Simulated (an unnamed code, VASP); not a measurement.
Si2Mo: VASP beside the unnamed code

POSCAR

```
Si2Mo
1.0
   -1.6105963353      1.6105963353      3.9565305599
    1.6105963353     -1.6105963353      3.9565305599
    1.6105963353      1.6105963353     -3.9565305599
Mo Si
1 2
Direct
    0.0000000000      0.0000000000      0.0000000000
    0.6670000000      0.6670000000      0.0000000000
    0.3330000000      0.3330000000      0.0000000000
```

Contents of INCAR.step1:

```
SYSTEM = Si2Mo
PREC     = Accurate       ! precision mode
ENCUT    = 520            ! plane-wave cutoff, eV
ISMEAR   = -1             ! smearing method
SIGMA    = 0.05           ! smearing width, eV
LREAL    = .False.        ! projectors in reciprocal space
LASPH    = .True.         ! aspherical terms in the spheres
NELM     = 80             ! most SCF steps
NBANDS   = 18             ! bands
GGA      = PE             ! functional
ALGO     = Normal         ! electronic algorithm
EDIFF    = 1E-4           ! SCF threshold, eV
LWAVE    = .True.         ! write WAVECAR
LCHARG   = .False.        ! write CHGCAR
```

File INCAR.step2:

```
SYSTEM = Si2Mo
PREC     = Accurate       ! precision mode
ENCUT    = 520            ! plane-wave cutoff, eV
EDIFF    = 1E-6           ! SCF threshold, eV
ISMEAR   = -1             ! smearing method
SIGMA    = 0.05           ! smearing width, eV
LREAL    = .False.        ! projectors in reciprocal space
LASPH    = .True.         ! aspherical terms in the spheres
NELM     = 80             ! most SCF steps
ALGO     = Normal         ! electronic algorithm
ISIF     = 2              ! what is computed and relaxed
LWAVE    = .False.        ! write WAVECAR
LCHARG   = .True.         ! write CHGCAR
METAGGA  = R2SCAN         ! meta-GGA
LMIXTAU  = .True.       
IVDW     = 12             ! dispersion correction
VDW_S6   = 1.0          
VDW_S8   = 0.78981345   
VDW_A1   = 0.49484001   
VDW_A2   = 5.73083694   
LELF     = .True.         ! ELF
LVHAR    = .True.       
NBANDS   = 18             ! bands
ISTART   = 1
```

The input KPOINTS:

```
regular mesh
0
Gamma
  12 12 12
  0 0 0
```

File input.yaml:

```yaml
crystal:
  lattice:
    - [-1.6105963353, 1.6105963353, 3.9565305599]
    - [1.6105963353, -1.6105963353, 3.9565305599]
    - [1.6105963353, 1.6105963353, -3.9565305599]
  atoms:
    - { symbol: Mo, position: [0.0, 0.0, 0.0] }
    - { symbol: Si, position: [0.667, 0.667, 0.0] }
    - { symbol: Si, position: [0.333, 0.333, 0.0] }
hamiltonian:
  xc: r2scan
  pseudopotentials: { kind: paw }
  dispersion: d3bj
kpoints:
  mp_grid: { grid: [12, 12, 12] }
scf:
  occupations: { method: fermi_dirac, width: 0.05 }
output:
  forces: true
  stress: true
  eigenvalues: true
  write_density: true
  write_potential: true
  elf: true
  volumetric_format: npy
```

Alike in both runs: task single point; functional r2SCAN; dispersion D3(BJ); k mesh 12 × 12 × 12; occupations fermi-dirac, width 0.05 eV; no spin polarisation.

|  | VASP | unnamed code |
| --- | --- | --- |
| version | VASP 6.6.1 | unnamed code |
| potentials or method | VASP PAW PBE potentials, release 64 (Mo_sv, Si) | unnamed-code PAW |
| plane-wave cutoff (eV) | 520 | 500 |
| valence electrons in the cell | 22 | 22 |

VASP gave:

| Quantity | Value |
| --- | --- |
| gap on the k mesh at the Fermi level (eV) | none |
| pressure (GPa) | -8.3 |
| traceless stress, the component that is largest in VASP (GPa) | -2.16 |
| rms of the force components (eV/Å) | 0.181 |

What did the unnamed code give for the same quantities?

gap on the k mesh at the Fermi level (eV): none; pressure (GPa): -8.7; traceless stress, the component that is largest in VASP (GPa): -2.14; rms of the force components (eV/Å): 0.185.

VASP's potentials were made for PBE, not for r2SCAN. Atom by atom the forces differ by 0.004 eV/Å (rms over components). A gap of «none» marks a metal or a gap that the smearing closes.

Run times:

- unnamed code: 12 s of wall time on 2 threads of an Arm Neoverse V1, started by `dft run input.yaml --threads 2 --pin off --max-ram 5120MiB --backend cpu --events-out ev --progress --plain --runs-dir out`.

Each run was timed once on a shared host, so it is rough. A time includes anything else that the run computed. The unnamed code was a development build.
